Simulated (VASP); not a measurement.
# Cu (Fm-3m) in VASP: relaxation of cell and atoms with PBE

Aim: the relaxation of cell and atoms of Cu with PBE.

Everything below comes from runs of VASP 6.6.1. Logs are shortened: lines on timing, memory, paths and dates and some standing lists are left out, and cuts for length are marked.

### Step 1. The cell of the first run

It takes space group Fm-3m (No. 225, cubic). The conventional cell has a = 3.496 Å, b = 3.496 Å, c = 3.496 Å, α = 90.00°, β = 90.00°, γ = 90.00°. Cu (site symmetry m-3m) has 12 Cu at 2.47 Å within 3.3 Å.

### Step 2. Relaxation of cell and atoms, PBE, target pressure 21.1 GPa, at which the enthalpy is minimised

Contents of INCAR:

```
SYSTEM = Cu
PREC = Accurate
ENCUT = 600
EDIFF = 1E-7
ISMEAR = 0
SIGMA = 0.1
LREAL = .FALSE.
LASPH = .TRUE.
NELM = 120
ALGO = Normal
ISIF = 3
LWAVE = .FALSE.
LCHARG = .FALSE.
GGA = PE
IBRION = 2
NSW = 100
EDIFFG = -0.002
PSTRESS = 211.0
GGA_COMPAT = .FALSE.
NELMIN = 4
```

Contents of KPOINTS:

```
regular mesh
0
G
  20 20 20
  0 0 0
```

Contents of POSCAR:

```
Cu
1.0
    0.0000000000      1.7479027695      1.7479027695
    1.7479027695      0.0000000000      1.7479027695
    1.7479027695      1.7479027695      0.0000000000
Cu
1
Direct
    0.0000000000      0.0000000000      0.0000000000
```

Potentials or basis: VASP PAW PBE potentials, release 64 (Cu).

Run with:

```
> cat potpaw_PBE.64/Cu/POTCAR > POTCAR
> mpirun -np 1 vasp_std > vasp.out
```

OUTCAR:

```text
SYSTEM = Cu
   PREC = Accurate
   ENCUT = 600
   EDIFF = 1E-7
   ISMEAR = 0
   LREAL = .FALSE.
   LASPH = .TRUE.
   NELM = 120
   ISIF = 3
   GGA = PE
   IBRION = 2
   NSW = 100
   EDIFFG = -0.002
   PSTRESS = 211.0
   NELMIN = 4

 ion  position               nearest neighbor table
   1  0.000  0.000  0.000-

  LATTYP: Found a face centered cubic cell.
 ALAT       =     3.4958055390

  Lattice vectors:

 A1 = (   0.0000000000,   1.7479027695,   1.7479027695)
 A2 = (   1.7479027695,   0.0000000000,   1.7479027695)
 A3 = (   1.7479027695,   1.7479027695,   0.0000000000)

Analysis of symmetry for initial positions (statically):
=====================================================================
 Subroutine PRICEL returns:
 Original cell was already a primitive cell.

 Routine SETGRP: Setting up the symmetry group for a
 face centered cubic supercell.

 Subroutine GETGRP returns: Found 48 space group operations
 (whereof 48 operations were pure point group operations)
 out of a pool of 48 trial point group operations.

The static configuration has the point symmetry O_h .

Analysis of symmetry for dynamics (positions and initial velocities):
=====================================================================
 Subroutine PRICEL returns:
 Original cell was already a primitive cell.

 Routine SETGRP: Setting up the symmetry group for a
 face centered cubic supercell.

 Subroutine GETGRP returns: Found 48 space group operations
 (whereof 48 operations were pure point group operations)
 out of a pool of 48 trial point group operations.

The dynamic configuration has the point symmetry O_h .

 Subroutine INISYM returns: Found 48 space group operations
 (whereof 48 operations are pure point group operations),
 and found     1 'primitive' translations

----------------------------------------------------------------------------------------

                                     Primitive cell

  volume of cell :      10.6803

  direct lattice vectors                    reciprocal lattice vectors
     0.000000000  1.747902770  1.747902770    -0.286057102  0.286057102  0.286057102
     1.747902770  0.000000000  1.747902770     0.286057102 -0.286057102  0.286057102
     1.747902770  1.747902770  0.000000000     0.286057102  0.286057102 -0.286057102

  length of vectors
     2.471907802  2.471907802  2.471907802     0.495465434  0.495465434  0.495465434

  position of ions in fractional coordinates (direct lattice)
     0.000000000  0.000000000  0.000000000

  ion indices of the primitive-cell ions
   primitive index   ion index
                 1           1

----------------------------------------------------------------------------------------

 KPOINTS: regular mesh

Automatic generation of k-mesh.
 Grid dimensions read from file:
 generate k-points for:   20   20   20

 Generating k-lattice:

  Cartesian coordinates                     Fractional coordinates (reciprocal lattice)
    -0.014302855  0.014302855  0.014302855     0.050000000  0.000000000  0.000000000
     0.014302855 -0.014302855  0.014302855     0.000000000  0.050000000  0.000000000
     0.014302855  0.014302855 -0.014302855     0.000000000  0.000000000  0.050000000

  Length of vectors
     0.024773272  0.024773272  0.024773272

  Shift w.r.t. Gamma in fractional coordinates (k-lattice)
     0.000000000  0.000000000  0.000000000

 Subroutine IBZKPT returns following result:
 ===========================================

 Found    256 irreducible k-points:

 Following reciprocal coordinates:
            Coordinates               Weight
  0.000000  0.000000  0.000000      1.000000
  0.050000  0.000000  0.000000      8.000000
  0.100000  0.000000  0.000000      8.000000
  0.150000  0.000000  0.000000      8.000000
  0.200000  0.000000  0.000000      8.000000
  0.250000  0.000000  0.000000      8.000000
[... 16 lines left out ...]
 -0.400000  0.050000  0.000000     24.000000
 -0.350000  0.050000  0.000000     24.000000
 [... further k-points ...]
   k-points           NKPTS =    256   k-points in BZ     NKDIM =    256   number of bands    NBANDS=      9
   number of dos      NEDOS =    301   number of ions     NIONS =      1
   total plane-waves  NPLWV =   8000
   dimension x,y,z NGX =    20 NGY =   20 NGZ =   20
   dimension x,y,z NGXF=    40 NGYF=   40 NGZF=   40
   ions per type =               1
   NGX,Y,Z   is equivalent  to a cutoff of  13.45, 13.45, 13.45 a.u.
   NGXF,Y,Z  is equivalent  to a cutoff of  26.90, 26.90, 26.90 a.u.
 SYSTEM =  Cu
   PREC   = accura    normal or accurate (medium, high low for compatibility)
   ISTART =      0    job   : 0-new  1-cont  2-samecut
   ICHARG =      2    charge: 1-file 2-atom 10-const
   ISPIN  =      1    spin polarized calculation?
   LNONCOLLINEAR =      F non collinear calculations
   LSORBIT =      F    spin-orbit coupling
   LASPH  =      T    aspherical Exc in radial PAW
   ENCUT  =  600.0 eV  44.10 Ry    6.64 a.u.   4.94  4.94  4.94*2*pi/ulx,y,z
   NELM   =    120;   NELMIN=  4; NELMDL= -5     # of ELM steps
   EDIFF  = 0.1E-06   stopping-criterion for ELM
   LREAL  =      F    real-space projection
   EDIFFG = -.2E-02   stopping-criterion for IOM
   NSW    =    100    number of steps for IOM
   IBRION =      2    ionic relax: 0-MD 1-quasi-New 2-CG
   NFREE  =      1    steps in history (QN), initial steepest desc. (CG)
   ISIF   =      3    stress and relaxation
   ISYM   =      2    0-nonsym 1-usesym 2-fastsym
   POTIM  = 0.5000    time-step for ionic-motion
   TEBEG  =    0.0;   TEEND  =   0.0 temperature during run
   PSTRESS=  211.0 pullay stress
   NELECT =      11.0000    total number of electrons
   NUPDOWN=      -1.0000    fix difference up-down
   EMIN   =  10.00;   EMAX   =-10.00  energy-range for DOS
   EFERMI =   0.00;   METHOD = LEGACY
   ISMEAR =     0;   SIGMA  =   0.10  broadening in eV -4-tet -1-fermi 0-gaus
   EFERMI_NEDOS =   21; number of points for ismear=-14 and -15
   IALGO  =     38    algorithm
   IMIX   =      4    mixing-type and parameters
     AMIX     =   0.40;   BMIX     =  1.00
     AMIX_MAG =   1.60;   BMIX_MAG =  1.00
  volume/ion in A,a.u.               =      10.68        72.07
  Fermi-wavevector in a.u.,A,eV,Ry     =   1.653275  3.124237 37.189056  2.733319
  Thomas-Fermi vector in A             =   2.741741
   LORBIT       =      0    0 simple, 1 ext, 2 COOP (PROOUT), +10 PAW based schemes
   GGA     = PE    functional components
   LHFCALC =     F    Hartree Fock is set to
   AEXX    =    0.0000 exact exchange contribution
   IVDW    =     0    specifies the selected vdW correction
   LEPSILON=     F    determine dielectric tensor
   LRPA    =     F    only Hartree local field effects (RPA)
 conjugate gradient relaxation of ions
 non-spin polarized calculation
 Gauss-broadening in eV      SIGMA  =   0.10
  energy-cutoff  :      600.00
  volume of cell :       10.68
 maximum number of plane-waves:       368
   NGX =  9   NGY =  9   NGZ =  9

--------------------------------------- Ionic step        1  -------------------------------------------

 number of electron      10.9999989 magnetization

 Free energy of the ion-electron system (eV)
  ---------------------------------------------------
  ext. energy  EPLUGINS =         0.00000000
  ---------------------------------------------------
  free energy    TOTEN  =        -3.64943635 eV

  energy without entropy =       -3.64819659  energy(sigma->0) =       -3.64881647

------------------------ aborting loop because EDIFF is reached ----------------------------------------

  FORCE on cell =-STRESS in cart. coord.  units (eV):
  Direction    XX          YY          ZZ          XY          YZ          ZX
  --------------------------------------------------------------------------------------
  -------------------------------------------------------------------------------------
  Total        1.4464877      1.4464877      1.4464877     -0.0000000     -0.0000000      0.0000000
  in kB      216.9918982    216.9918982    216.9918982     -0.0000000     -0.0000000      0.0000000
  external PRESSURE =       5.9918982 kB  Pullay stress =     211.0000000 kB
[... 59 lines left out ...]
  enthalpy is  TOTEN    =        -2.2428536135 eV   P V=        1.4146917951

--------------------------------------- Ionic step        3  -------------------------------------------

 number of electron      10.9999989 magnetization

 Free energy of the ion-electron system (eV)
  ---------------------------------------------------
  ext. energy  EPLUGINS =         0.00000000
  ---------------------------------------------------
  free energy    TOTEN  =        -3.65294544 eV

  energy without entropy =       -3.65170408  energy(sigma->0) =       -3.65232476

 E-fermi :   8.8565     XC(G=0): -13.3059

 val. band max:        8.8410378378   @ k =  -0.4500   0.1000   0.0000
 cond. band min:       8.8742206767   @ k =   0.5000   0.2500   0.1000
 fundamental gap:      0.0331828389
 Fermi energy:         8.8564624353

 k-point     1 :       0.0000    0.0000    0.0000
  band No.  band energies     occupation
      1      -1.2579      2.00000
      2       5.5213      2.00000
      3       5.5213      2.00000
      4       5.5213      2.00000
      5       6.4789      2.00000
      6       6.4789      2.00000
      7      32.2397      0.00000
      8      35.6644      0.00000
      9      35.6644      0.00000
[... 265 lines left out ...]
 k-point    24 :      -0.3500    0.0500    0.0000
  band No.  band energies     occupation
      1       2.7531      2.00000
      2       5.5477      2.00000
      3       5.5948      2.00000
      4       5.7072      2.00000
      5       6.8430      2.00000
      6       7.1609      2.00000
      7      16.7598      0.00000
      8      29.7742      0.00000
      9      32.1804      0.00000

 [... further k-points ...]

------------------------ aborting loop because EDIFF is reached ----------------------------------------

  FORCE on cell =-STRESS in cart. coord.  units (eV):
  Direction    XX          YY          ZZ          XY          YZ          ZX
  --------------------------------------------------------------------------------------
  -------------------------------------------------------------------------------------
  Total        1.4117518      1.4117518      1.4117518     -0.0000000     -0.0000000      0.0000000
  in kB      211.2612784    211.2612784    211.2612784     -0.0000000     -0.0000000      0.0000000
  external PRESSURE =       0.2612784 kB  Pullay stress =     211.0000000 kB
[... 16 lines left out ...]
  FREE ENERGIE OF THE ION-ELECTRON SYSTEM (eV)
  ---------------------------------------------------
  free  energy   TOTEN  =        -3.6529454378 eV

  energy  without entropy=       -3.6517040780  energy(sigma->0) =       -3.65232476

  enthalpy is  TOTEN    =        -2.2429395888 eV   P V=        1.4100058491

 reached required accuracy - stopping structural energy minimisation
```

It took 43 s on 1 thread of Intel Xeon (Emerald Rapids), shared host; peak memory 0.16 GiB.

Results:

| Quantity | Value |
| --- | --- |
| Free energy | -3.6529 eV |
| Relaxed volume | 10.71 Å³/atom |
| Relaxed cell | a = 2.474 Å, b = 2.474 Å, c = 2.474 Å, α = 60.00°, β = 60.00°, γ = 60.00° |
| Space group after relaxing (to 0.1 Å) | Fm-3m (No. 225) |
| Energy change on relaxing (the run minimises the enthalpy) | -3.5 meV/atom |
| Ionic steps | 3 |
| Pressure after relaxing | 21.1 GPa |
| Band gap on the k mesh | zero (an odd number of electrons rules out a gap without spin polarisation) |

Step by step:
```csv
step,energy change (eV),largest force (eV/Å),pressure (GPa),volume (Å³)
1,0.0000,0.0000,21.70,10.68
2,-0.0081,0.0000,20.33,10.74
3,-0.0035,0.0000,21.13,10.71
```

Final structure:
```
Cu
1.0
     0.00000    1.74934    1.74934
     1.74934    0.00000    1.74934
     1.74934    1.74934    0.00000
Cu
1
Direct
  0.00000 0.00000 0.00000
```

Levels at points of the mesh, in eV from the Fermi level:
| k point | band 2 | band 3 | band 4 | band 5 | band 6 | band 7 | band 8 | band 9 |
| --- | --- | --- | --- | --- | --- | --- | --- | --- |
| (0.00, 0.00, 0.00) | -3.34 | -3.34 | -3.34 | -2.38 | -2.38 | 23.38 | 26.81 | 26.81 |
| (0.50, 0.00, 0.00) | -3.38 | -3.38 | -1.72 | -1.72 | -1.29 | 4.29 | 21.83 | 23.65 |
| (0.50, 0.50, 0.00) | -4.96 | -1.74 | -1.55 | -1.55 | 1.44 | 7.84 | 13.88 | 13.88 |

Caveat: the cell is relaxed towards a set pressure, so the run minimises the enthalpy, not the energy.

The gap in the log of VASP goes by the Fermi energy; the results here count the filled bands.